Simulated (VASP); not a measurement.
# SiGe3 (P1) in VASP: single point with r2SCAN

Aim: the single point of SiGe3 with r2SCAN.

All numbers are computed with VASP 6.6.1; they aren't measurements. Logs are shortened: lines on timing, memory, paths and dates and some standing lists are left out, and cuts for length are marked.

### 1 The cell of the first run

The typed cell holds 16 atoms: a = 7.940 Å, b = 7.940 Å, c = 5.594 Å, α = 90.00°, β = 90.00°, γ = 90.00°.

### 2 Single point, r2SCAN

POSCAR

```
SiGe3
1.0
    7.9398154072      0.0000000000      0.0000000000
    0.0000000000      7.9398154072      0.0000000000
    0.0000000000      0.0000000000      5.5939547077
Si Ge
4 12
Direct
    0.0089721229     -0.0130529483      0.0310331436
   -0.0134753763      0.4906386106     -0.0289873638
    0.5139677424      0.0098630756     -0.0074598387
    0.5307629691      0.5005199487      0.0149709829
   -0.0140871033      0.2675455147      0.2551157588
    0.2332825015      0.2576144274      0.5293410753
    0.2606522814     -0.0184660464      0.7727697534
   -0.0225282316      0.7132856004      0.2207173752
    0.2531833420      0.7342354578      0.4895127228
    0.2453375677      0.5110751059      0.7703405239
    0.4940113591      0.2472955477      0.2480538496
    0.7629654708      0.2530529864      0.5346233848
    0.7641393016      0.0005231860      0.7686685404
    0.5039201537      0.7613148027      0.2086334375
    0.7536177723      0.7543723239      0.4693768786
    0.7499503067      0.5228033383      0.7291508804
```

INCAR.step1

```
  PREC = Accurate
  ENCUT = 520
  ISMEAR = -1
  SIGMA = 0.146
  LREAL = Auto
  LASPH = True
  NELM = 60
  NBANDS = 106
  GGA = PE
  ALGO = Normal
  EDIFF = 1E-4
  LWAVE = True
  LCHARG = False
```

INCAR.step2

```
  PREC = Accurate
  ENCUT = 520
  EDIFF = 1E-7
  ISMEAR = -1
  SIGMA = 0.146
  LREAL = Auto
  LASPH = True
  NELM = 60
  ALGO = Normal
  ISIF = 2
  LWAVE = False
  LCHARG = False
  METAGGA = R2SCAN
  LMIXTAU = True
  NBANDS = 106
  ISTART = 1
```

KPOINTS

```
regular mesh
0
Gamma
  2 2 2
```

Potentials or basis: VASP PAW PBE potentials, release 64 (Si, Ge_d).

The run is started by

```
> cat potpaw_PBE.64/Si/POTCAR potpaw_PBE.64/Ge_d/POTCAR > POTCAR
> cp INCAR.step1 INCAR
> mpirun -np 1 vasp_std > vasp.out
> cp INCAR.step2 INCAR
> mpirun -np 1 vasp_std > vasp.out
```

OUTCAR:

```text
PREC = Accurate
   ENCUT = 520
   EDIFF = 1E-7
   ISMEAR = -1
   LREAL = Auto
   LASPH = True
   NELM = 60
   ISIF = 2
   METAGGA = R2SCAN
   ISTART = 1

 ion  position               nearest neighbor table
   1  0.009  0.987  0.031-   8 2.43  13 2.44   7 2.47   5 2.56
   2  0.987  0.491  0.971-   8 2.25  16 2.33  10 2.35   5 2.38
   3  0.514  0.010  0.993-  14 2.32  13 2.35   7 2.37  11 2.37
   4  0.531  0.501  0.015-  14 2.35  16 2.37  11 2.41  10 2.65
   5  0.986  0.268  0.255-  12 2.36   2 2.38   6 2.49   1 2.56
   6  0.233  0.258  0.529-  10 2.42   5 2.49   7 2.59  11 2.60
[... 8 lines left out ...]
  15  0.754  0.754  0.469-   8 2.28  16 2.34  14 2.46  13 2.57
  16  0.750  0.523  0.729-   2 2.33  15 2.34   4 2.37  12 2.40

  LATTYP: Found a simple tetragonal cell.
 ALAT       =     7.9398154072
 C/A-ratio  =     0.7045446803

  Lattice vectors:

 A1 = (   7.9398154072,   0.0000000000,   0.0000000000)
 A2 = (   0.0000000000,   7.9398154072,   0.0000000000)
 A3 = (   0.0000000000,   0.0000000000,   5.5939547077)

Analysis of symmetry for initial positions (statically):
=====================================================================
 Subroutine PRICEL returns:
 Original cell was already a primitive cell.

 Routine SETGRP: Setting up the symmetry group for a
 simple tetragonal supercell.

 Subroutine GETGRP returns: Found  1 space group operations
 (whereof  1 operations were pure point group operations)
 out of a pool of 16 trial point group operations.

The static configuration has the point symmetry C_1 .

Analysis of symmetry for dynamics (positions and initial velocities):
=====================================================================
 Subroutine PRICEL returns:
 Original cell was already a primitive cell.

 Routine SETGRP: Setting up the symmetry group for a
 simple tetragonal supercell.

 Subroutine GETGRP returns: Found  1 space group operations
 (whereof  1 operations were pure point group operations)
 out of a pool of 16 trial point group operations.

The dynamic configuration has the point symmetry C_1 .

 Subroutine INISYM returns: Found  1 space group operations
 (whereof  1 operations are pure point group operations),
 and found     1 'primitive' translations

----------------------------------------------------------------------------------------

                                     Primitive cell

  volume of cell :     352.6466

  direct lattice vectors                    reciprocal lattice vectors
     7.939815407  0.000000000  0.000000000     0.125947512  0.000000000  0.000000000
     0.000000000  7.939815407  0.000000000     0.000000000  0.125947512  0.000000000
     0.000000000  0.000000000  5.593954708     0.000000000  0.000000000  0.178764408

  length of vectors
     7.939815407  7.939815407  5.593954708     0.125947512  0.125947512  0.178764408

  position of ions in fractional coordinates (direct lattice)
     0.008972123  0.986947052  0.031033144
     0.986524624  0.490638611  0.971012636
     0.513967742  0.009863076  0.992540161
     0.530762969  0.500519949  0.014970983
     0.985912897  0.267545515  0.255115759
     0.233282501  0.257614427  0.529341075
[... 8 lines left out ...]
     0.753617772  0.754372324  0.469376879
     0.749950307  0.522803338  0.729150880

  ion indices of the primitive-cell ions
   primitive index   ion index
                 1           1
                 2           2
                 3           3
                 4           4
                 5           5
                 6           6
[... 8 lines left out ...]
                15          15
                16          16

----------------------------------------------------------------------------------------

 KPOINTS: regular mesh

Automatic generation of k-mesh.
 Grid dimensions read from file:
 generate k-points for:    2    2    2

 Generating k-lattice:

  Cartesian coordinates                     Fractional coordinates (reciprocal lattice)
     0.062973756  0.000000000  0.000000000     0.500000000  0.000000000  0.000000000
     0.000000000  0.062973756  0.000000000     0.000000000  0.500000000  0.000000000
     0.000000000  0.000000000  0.089382204     0.000000000  0.000000000  0.500000000

  Length of vectors
     0.062973756  0.062973756  0.089382204

  Shift w.r.t. Gamma in fractional coordinates (k-lattice)
     0.000000000  0.000000000  0.000000000

 Subroutine IBZKPT returns following result:
 ===========================================

 Found      8 irreducible k-points:

 Following reciprocal coordinates:
            Coordinates               Weight
  0.000000  0.000000  0.000000      1.000000
  0.500000  0.000000  0.000000      1.000000
  0.000000  0.500000  0.000000      1.000000
  0.500000  0.500000  0.000000      1.000000
  0.000000  0.000000  0.500000      1.000000
  0.500000  0.000000  0.500000      1.000000
  0.000000  0.500000  0.500000      1.000000
  0.500000  0.500000  0.500000      1.000000
   k-points           NKPTS =      8   k-points in BZ     NKDIM =      8   number of bands    NBANDS=    106
   number of dos      NEDOS =    301   number of ions     NIONS =     16
   total plane-waves  NPLWV = 151200
   dimension x,y,z NGX =    60 NGY =   60 NGZ =   42
   dimension x,y,z NGXF=   120 NGYF=  120 NGZF=   84
   ions per type =               4  12
   NGX,Y,Z   is equivalent  to a cutoff of  12.56, 12.56, 12.48 a.u.
   NGXF,Y,Z  is equivalent  to a cutoff of  25.13, 25.13, 24.96 a.u.
 SYSTEM =  unknown system
   PREC   = accura    normal or accurate (medium, high low for compatibility)
   ISTART =      1    job   : 0-new  1-cont  2-samecut
   ICHARG =      0    charge: 1-file 2-atom 10-const
   ISPIN  =      1    spin polarized calculation?
   LNONCOLLINEAR =      F non collinear calculations
   LSORBIT =      F    spin-orbit coupling
   LASPH  =      T    aspherical Exc in radial PAW
   ENCUT  =  520.0 eV  38.22 Ry    6.18 a.u.  14.76 14.76 10.40*2*pi/ulx,y,z
   NELM   =     60;   NELMIN=  2; NELMDL=  0     # of ELM steps
   EDIFF  = 0.1E-06   stopping-criterion for ELM
   LREAL  =      T    real-space projection
   EDIFFG = 0.1E-05   stopping-criterion for IOM
   NSW    =      0    number of steps for IOM
   IBRION =     -1    ionic relax: 0-MD 1-quasi-New 2-CG
   NFREE  =      0    steps in history (QN), initial steepest desc. (CG)
   ISIF   =      2    stress and relaxation
   ISYM   =      2    0-nonsym 1-usesym 2-fastsym
   POTIM  = 0.5000    time-step for ionic-motion
   TEBEG  =    0.0;   TEEND  =   0.0 temperature during run
   PSTRESS=    0.0 pullay stress
   NELECT =     184.0000    total number of electrons
   NUPDOWN=      -1.0000    fix difference up-down
   EMIN   =  10.00;   EMAX   =-10.00  energy-range for DOS
   EFERMI =   0.00;   METHOD = LEGACY
   ISMEAR =    -1;   SIGMA  =   0.15  broadening in eV -4-tet -1-fermi 0-gaus
   EFERMI_NEDOS =   21; number of points for ismear=-14 and -15
   IALGO  =     38    algorithm
   IMIX   =      4    mixing-type and parameters
     AMIX     =   0.40;   BMIX     =  1.00
     AMIX_MAG =   1.60;   BMIX_MAG =  1.00
  volume/ion in A,a.u.               =      22.04       148.74
  Fermi-wavevector in a.u.,A,eV,Ry     =   1.317956  2.490575 23.633422  1.737008
  Thomas-Fermi vector in A             =   2.447960
   LORBIT       =      0    0 simple, 1 ext, 2 COOP (PROOUT), +10 PAW based schemes
   METAGGA = R2SCAN    functional components
   LHFCALC =     F    Hartree Fock is set to
   AEXX    =    0.0000 exact exchange contribution
   IVDW    =     0    specifies the selected vdW correction
   LEPSILON=     F    determine dielectric tensor
   LRPA    =     F    only Hartree local field effects (RPA)
 non-spin polarized calculation
  energy-cutoff  :      520.00
  volume of cell :      352.65
 maximum number of plane-waves:      9512
 NGX is ok and might be reduce to    60
   NGX = 29   NGY = 29   NGZ = 21

 number of electron     184.0000037 magnetization

 Free energy of the ion-electron system (eV)
  ---------------------------------------------------
  ext. energy  EPLUGINS =         0.00000000
  ---------------------------------------------------
  free energy    TOTEN  =      -198.73473463 eV

  energy without entropy =     -198.56970527  energy(sigma->0) =     -198.65221995

 E-fermi :   5.2015     XC(G=0): -10.5994

 val. band max:        4.9908574949   @ k =   0.0000   0.5000   0.0000
 cond. band min:       5.2506967320   @ k =   0.0000   0.0000   0.0000
 fundamental gap:      0.2598392372
 Fermi energy:         5.2015193977

 k-point     1 :       0.0000    0.0000    0.0000
  band No.  band energies     occupation
      1     -20.5707      2.00000
      2     -20.5179      2.00000
      3     -20.4572      2.00000
      4     -20.4386      2.00000
      5     -20.4243      2.00000
      6     -20.4135      2.00000
[... 96 lines left out ...]
    103       7.6014      0.00000
    104       7.7507      0.00000

 k-point     2 :       0.5000    0.0000    0.0000
  band No.  band energies     occupation
      1     -20.5710      2.00000
      2     -20.5182      2.00000
      3     -20.4573      2.00000
      4     -20.4404      2.00000
      5     -20.4244      2.00000
      6     -20.4135      2.00000
[... 96 lines left out ...]
    103       8.0477      0.00000
    104       8.1484      0.00000

 k-point     3 :       0.0000    0.5000    0.0000
  band No.  band energies     occupation
      1     -20.5715      2.00000
      2     -20.5197      2.00000
      3     -20.4632      2.00000
      4     -20.4445      2.00000
      5     -20.4201      2.00000
      6     -20.4117      2.00000
[... 96 lines left out ...]
    103       7.9246      0.00000
    104       8.0882      0.00000

 k-point     4 :       0.5000    0.5000    0.0000
  band No.  band energies     occupation
      1     -20.5718      2.00000
      2     -20.5200      2.00000
      3     -20.4632      2.00000
      4     -20.4459      2.00000
      5     -20.4209      2.00000
      6     -20.4123      2.00000
[... 96 lines left out ...]
    103       9.3124      0.00000
    104       9.3858      0.00000

 k-point     5 :       0.0000    0.0000    0.5000
  band No.  band energies     occupation
      1     -20.5711      2.00000
      2     -20.5175      2.00000
      3     -20.4577      2.00000
      4     -20.4381      2.00000
      5     -20.4242      2.00000
      6     -20.4125      2.00000
[... 96 lines left out ...]
    103       8.6241      0.00000
    104       8.8158      0.00000

 k-point     6 :       0.5000    0.0000    0.5000
  band No.  band energies     occupation
      1     -20.5713      2.00000
      2     -20.5178      2.00000
      3     -20.4577      2.00000
      4     -20.4398      2.00000
      5     -20.4244      2.00000
      6     -20.4125      2.00000
[... 96 lines left out ...]
    103       8.3400      0.00000
    104       8.4606      0.00000

 k-point     7 :       0.0000    0.5000    0.5000
  band No.  band energies     occupation
      1     -20.5718      2.00000
      2     -20.5192      2.00000
      3     -20.4631      2.00000
      4     -20.4446      2.00000
      5     -20.4191      2.00000
      6     -20.4115      2.00000
[... 96 lines left out ...]
    103       8.5918      0.00000
    104       8.6579      0.00000

 k-point     8 :       0.5000    0.5000    0.5000
  band No.  band energies     occupation
      1     -20.5721      2.00000
      2     -20.5195      2.00000
      3     -20.4631      2.00000
      4     -20.4460      2.00000
      5     -20.4201      2.00000
      6     -20.4117      2.00000
[... 96 lines left out ...]
    103       9.5675      0.00000
    104       9.7048      0.00000
 [bands above 104 left out]

------------------------ aborting loop because EDIFF is reached ----------------------------------------

  FORCE on cell =-STRESS in cart. coord.  units (eV):
  Direction    XX          YY          ZZ          XY          YZ          ZX
  --------------------------------------------------------------------------------------
  -------------------------------------------------------------------------------------
  Total        1.1668669      5.2335249      1.0689340     -0.5098618     -0.6982698     -3.8756728
  in kB        5.3014193     23.7774413      4.8564813     -2.3164519     -3.1724449    -17.6083204
  external PRESSURE =      11.3117806 kB  Pullay stress =       0.0000000 kB

 VOLUME and BASIS-vectors are now :
 -----------------------------------------------------------------------------
  energy-cutoff  :      520.00
  volume of cell :      352.65
      direct lattice vectors                 reciprocal lattice vectors
     7.939815407  0.000000000  0.000000000     0.125947512  0.000000000  0.000000000
     0.000000000  7.939815407  0.000000000     0.000000000  0.125947512  0.000000000
     0.000000000  0.000000000  5.593954708     0.000000000  0.000000000  0.178764408

 POSITION                                       TOTAL-FORCE (eV/Angst)
 -----------------------------------------------------------------------------------
      0.07124      7.83618      0.17360        -0.000890      0.358742     -0.227168
      7.83282      3.89558      5.43180         0.449820     -0.534915      0.081303
      4.08081      0.07831      5.55222        -0.301976      0.126487     -0.152853
      4.21416      3.97404      0.08375        -1.561408     -0.138942     -0.729388
      7.82797      2.12426      1.42711         0.864842     -1.547174     -0.482200
      1.85222      2.04541      2.96111         0.698377     -0.739598     -0.627744
[... 8 lines left out ...]
      5.98359      5.98958      2.62567        -1.345533      1.282659      1.030315
      5.95447      4.15096      4.07884        -0.516195     -1.018251      0.423262
 -----------------------------------------------------------------------------------
    total drift:                                0.019814      0.013537     -0.002709

  FREE ENERGIE OF THE ION-ELECTRON SYSTEM (eV)
  ---------------------------------------------------
  free  energy   TOTEN  =      -198.7347346293 eV

  energy  without entropy=     -198.5697052650  energy(sigma->0) =     -198.65221995
```

Wall time 20 min (1 thread of Intel Xeon Platinum 8259CL at 2.50GHz (Skylake/Cascade Lake), shared host); peak memory 0.51 GiB.

What came out:

* Free energy: -198.7347 eV
* Pressure: 1.1 GPa
* Largest force: 3.070 eV/Å

Forces on the atoms (eV/Å):
```
Si  -0.001  0.359 -0.227
Si   0.450 -0.535  0.081
Si  -0.302  0.126 -0.153
Si  -1.561 -0.139 -0.729
Ge   0.865 -1.547 -0.482
Ge   0.698 -0.740 -0.628
Ge  -0.935  0.689 -0.872
Ge   2.259  1.970  0.664
Ge  -0.432  0.923 -0.746
Ge   1.556 -0.761  0.420
Ge   0.396  0.473  1.225
Ge  -1.548  0.102 -1.071
Ge   0.724 -0.519 -0.409
Ge  -0.307 -0.667  1.475
Ge  -1.346  1.283  1.030
Ge  -0.516 -1.018  0.423
```

Stress tensor (GPa, compression positive):
```
 0.53 -0.23 -1.76
-0.23  2.38 -0.32
-1.76 -0.32  0.49
```

Levels at points of the mesh, in eV from the Fermi level:
| k point | band 89 | band 90 | band 91 | band 92 | band 93 | band 94 | band 95 | band 96 |
| --- | --- | --- | --- | --- | --- | --- | --- | --- |
| (0.00, 0.00, 0.00) | -1.21 | -0.55 | -0.28 | 0.05 | 0.16 | 0.41 | 0.47 | 0.65 |
| (0.50, 0.00, 0.00) | -1.93 | -1.79 | -0.81 | -0.54 | 0.77 | 1.05 | 1.43 | 1.60 |
| (0.00, 0.50, 0.00) | -1.97 | -1.88 | -0.46 | -0.21 | 0.94 | 1.14 | 1.49 | 1.60 |
| (0.50, 0.50, 0.00) | -2.13 | -1.99 | -1.94 | -1.81 | 0.65 | 0.79 | 0.94 | 1.24 |
| (0.00, 0.00, 0.50) | -1.53 | -1.34 | -1.19 | -0.92 | 0.06 | 0.22 | 0.54 | 0.72 |
| (0.50, 0.00, 0.50) | -2.05 | -1.91 | -1.79 | -1.47 | 1.31 | 1.48 | 1.71 | 1.81 |
| (0.00, 0.50, 0.50) | -2.01 | -1.94 | -1.63 | -1.27 | 1.36 | 1.54 | 1.74 | 1.88 |
| (0.50, 0.50, 0.50) | -1.62 | -1.52 | -1.20 | -1.17 | 1.54 | 1.67 | 1.79 | 1.98 |

Caveat: the k points lie up to 0.56 Å⁻¹ apart; the atoms stand as in a frame of molecular dynamics; the PAW data sets were made with another functional, which shifts forces and pressure a little.
